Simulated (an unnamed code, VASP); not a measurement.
Two plane-wave programs on Rb

The input INCAR:

```
PREC = Accurate
ENCUT = 520
EDIFF = 1E-6
ISMEAR = 0
SIGMA = 0.1
LREAL = False
LASPH = True
NELM = 100
ALGO = Fast
ISIF = 2
LWAVE = False
LCHARG = True
GGA = PE
LELF = True
LVHAR = True
NBANDS = 16
```

The input KPOINTS:

```
Automatic mesh
0
Gamma
  12 12 12
```

POSCAR

```
Rb
1.0
   -2.3680684451      2.3680684451      8.7043660793
    2.3680684451     -2.3680684451      8.7043660793
    2.3680684451      2.3680684451     -8.7043660793
Rb
2
Direct
    0.2500000000      0.7500000000      0.5000000000
    0.5000000000      0.5000000000      0.0000000000
```

Input for the unnamed code:

```yaml
crystal:
  lattice:
    - [-2.3680684451, 2.3680684451, 8.7043660793]
    - [2.3680684451, -2.3680684451, 8.7043660793]
    - [2.3680684451, 2.3680684451, -8.7043660793]
  atoms:
    - { symbol: Rb, position: [0.25, 0.75, 0.5] }
    - { symbol: Rb, position: [0.5, 0.5, 0.0] }
basis:
  ecutwfc: 420
kpoints:
  mp_grid: { grid: [12, 12, 12] }
hamiltonian:
  xc: pbe
scf:
  occupations: { method: gaussian, width: 0.1 }
output:
  forces: true
  stress: true
  eigenvalues: true
```

Alike in both runs: task single point; functional PBE; k mesh 12 × 12 × 12; occupations gaussian, width 0.1 eV; no spin polarisation.

|  | VASP | unnamed code |
| --- | --- | --- |
| version | VASP 6.6.1 | unnamed code |
| potentials or method | VASP PAW PBE potentials, release 64 (Rb_sv) | scalar-relativistic, plane waves, PAW |
| plane-wave cutoff (eV) | 520 | 420 |
| valence electrons in the cell | 18 | 18 |

```tsv
	VASP	unnamed code	unnamed code less VASP
gap on the k mesh at the Fermi level (eV)	none	none	-
pressure (GPa)	0.0	0.0	0.00
traceless stress, the component that is largest in VASP (GPa)	-0.06	-0.06	0.000
```

A gap of «none» marks a metal or a gap that the smearing closes.

How long it took:

- unnamed code: 13 s of wall time on 1 thread (processor not recorded), started by `dft run input.yaml --threads 1 --pin off --max-ram 1331MiB --backend cpu --events-out ev --progress --plain --runs-dir out`.

Each run was timed once on a host shared with other jobs, which can slow it. A run may also have computed things that aren't shown. The unnamed code was a development build.
